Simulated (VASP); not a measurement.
Write the native input for VASP 6.6.1 that does the following.

| Item | Value |
| --- | --- |
| Task | relaxation of cell and atoms |
| Functional | PBE |
| Potentials or basis | VASP PAW PBE potentials, release 64 (Be, H) |
| Cutoff | 600 eV |
| k mesh | 12 × 12 × 6 |
| Occupations | gaussian, width 0.1 eV |
| Spin | no spin polarisation |
| Dipole correction | no |
| Further INCAR settings | ALGO = Normal; EDIFF = 1e-06; IBRION = 2; EDIFFG = -0.01; NSW = 100; ISIF = 3 |

The structure of Be2H lies in POSCAR:

```
Be2H
1.0
    4.2493092302      0.0000000000      0.0000000000
   -2.1246546151      3.6800097419      0.0000000000
    0.0000000000      0.0000000000      7.2912739436
Be H
4 2
Direct
    0.5000000000      0.0000000000      0.0000000000
    0.0000000000      0.5000000000      0.0000000000
    0.5000000000      0.5000000000      0.0000000000
    0.0000000000      0.0000000000      0.0000000000
    0.0000000000      0.0000000000      0.4484354544
    0.0000000000      0.0000000000      0.5515645456
```

The cell was generated, and may not be a known phase.

The input as run:

INCAR

```
SYSTEM = Be2H
PREC     = Accurate       ! precision mode
ENCUT    = 600            ! plane-wave cutoff, eV
EDIFF    = 1E-6           ! SCF threshold, eV
ISMEAR   = 0              ! smearing method
SIGMA    = 0.1            ! smearing width, eV
LREAL    = .False.        ! projectors in reciprocal space
LASPH    = .True.         ! aspherical terms in the spheres
NELM     = 60             ! most SCF steps
ALGO     = Normal         ! electronic algorithm
ISIF     = 3              ! what is computed and relaxed
LWAVE    = .False.        ! write WAVECAR
LCHARG   = .False.        ! write CHGCAR
GGA      = PE             ! functional
IBRION   = 2              ! ionic algorithm
NSW      = 100            ! ionic steps
EDIFFG   = -0.01          ! ionic threshold
```

KPOINTS

```
Automatic mesh
0
Gamma
  12 12 6
  0 0 0
```

Potentials or basis: VASP PAW PBE potentials, release 64 (Be, H).

Launch:

```sh
$ cat potpaw_PBE.64/Be/POTCAR potpaw_PBE.64/H/POTCAR > POTCAR
$ mpirun -np 1 vasp_std > vasp.out
```

Results of the run:

```json
{"Relaxed volume": "20.79 Å³/atom", "Relaxed cell": "a = 4.269 Å, b = 4.269 Å, c = 7.903 Å, α = 90.00°, β = 90.00°, γ = 120.00°", "Space group after relaxing (to 0.1 Å)": "P6/mmm (No. 191)", "Energy gained by relaxing": "1.0 meV/atom", "Ionic steps": "17", "Pressure after relaxing": "0.0 GPa", "Largest force after relaxing": "0.006 eV/Å", "Band gap on the k mesh": "zero (bands 5 and 6 overlap by 3.09 eV)"}
```

Wall time 15 min on 1 thread of Intel Xeon 8259CL, on a shared host, peak memory 0.3 GiB.
